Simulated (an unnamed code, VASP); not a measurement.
# One calculation of Ga4O, two programs

```
Ga O
1.0
    -2.45724    2.45724    3.49277
     2.45724   -2.45724    3.49277
     2.45724    2.45724   -3.49277
Ga O
4 1
Direct
  0.71217 0.71217 0.00000
  0.50000 0.00000 0.50000
  0.00000 0.50000 0.50000
  0.28783 0.28783 0.00000
  0.00000 0.00000 0.00000
```

Alike in both runs: task single point; functional PBE; k mesh 6 × 6 × 6; occupations gaussian, width 0.1 eV; collinear spin.

|  | VASP | unnamed code |
| --- | --- | --- |
| version | VASP 6.6.1 | unnamed code |
| potentials or method | VASP PAW PBE potentials, release 64 (Ga_d, O) | scalar-relativistic, plane waves, PAW |
| plane-wave cutoff (eV) | 520 | 420 |
| valence electrons in the cell | 58 | 58 |

```csv
,VASP,unnamed code,unnamed code less VASP
gap on the k mesh at the Fermi level (eV),none,none,-
pressure (GPa),0.1,-0.1,-0.16
"traceless stress, the component that is largest in VASP (GPa)",0.09,-0.10,-0.192
rms of the force components (eV/Å),0.012,0.004,-0.0075
net moment per atom (μB),0.00,0.00,0.000
```

Atom by atom the forces differ by 0.016 eV/Å (rms over components). A gap of «none» marks a metal or a gap that the smearing closes. The functional is the same, so the differences come from potentials, cutoffs and numerics. The unnamed code's warnings: seeded moment not kept.

Cost of the runs:

|  | VASP | unnamed code |
| --- | --- | --- |
| wall time | not given | 36 s |
| run on | 1 core | 1 thread |
| processor | Intel Xeon 6975P-C (Granite Rapids) | Intel Xeon at 2.5 GHz (Skylake/Cascade Lake) |
| launch command | `mpirun -np 1 vasp_std > vasp.out` | `dft run input.yaml --threads 1 --pin off --max-ram 2560MiB --backend cpu --events-out ev --progress --plain --runs-dir out` |

Each time is that of a single run on a shared host, so it is rough. A run may also have computed things that aren't shown. The unnamed code was a development build. These times show the scale of the cost.
